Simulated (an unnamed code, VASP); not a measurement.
## One calculation of BePtBr6, two programs

```
CELL_PARAMETERS angstrom
0.00000 5.34602 5.34602
5.34602 0.00000 5.34602
5.34602 5.34602 0.00000
ATOMIC_POSITIONS crystal
Be 0.50000 0.50000 0.50000
Pt 0.00000 0.00000 0.00000
Br 0.74322 0.25678 0.25678
Br 0.25678 0.74322 0.74322
Br 0.25678 0.74322 0.25678
Br 0.74322 0.25678 0.74322
Br 0.25678 0.25678 0.74322
Br 0.74322 0.74322 0.25678
```

Change from the starting cell: species swapped into the HfMnF6 type (Fm-3m, No. 225).

Alike in both runs: task relaxation of cell and atoms; functional PBE; k mesh 4 × 4 × 4; occupations gaussian, width 0.1 eV; no spin polarisation.

```csv
,VASP,unnamed code
version,VASP 6.6.1,unnamed code
potentials or method,"VASP PAW PBE potentials, release 64 (Be, Pt, Br), cutoff 600 eV","scalar-relativistic, plane waves, PAW"
valence electrons in the cell,54,62
```

VASP gave:

- gap on the k mesh at the Fermi level, each at its own relaxed structure (eV): none
- relaxed volume (Å³/atom): 31.28
- relaxed cell length with the largest relative difference (Å): 7.073

Problem. Which values does the unnamed code return?

Solution. gap on the k mesh at the Fermi level, each at its own relaxed structure (eV): none; relaxed volume (Å³/atom): 31.60; relaxed cell length with the largest relative difference (Å): 7.097.

A gap of «none» marks a metal or a gap that the smearing closes. VASP's potentials hold 54 valence electrons a cell and the unnamed code's 62, so a difference there can come from the potentials and not from the codes.

Spin-orbit coupling is off throughout. Noted on VASP's run: the volume moved by over 15 %.

Run times:

|  | VASP | unnamed code |
| --- | --- | --- |
| wall time | not given | 17 s |
| run on | 1 core | 1 thread |
| processor | Intel Xeon Platinum 8488C (Sapphire Rapids) | Intel Xeon 6975P-C (Granite Rapids) |
| launch command | `mpirun -np 1 vasp_std > vasp.out` | `dft run input.yaml --threads 1 --pin off --max-ram 2048MiB --backend cpu --events-out ev --progress --plain --runs-dir out` |

Each time is that of a single run on a host shared with other jobs, which can slow it. The unnamed code's time covers its whole relaxation, of 5 steps. The unnamed code was a development build.
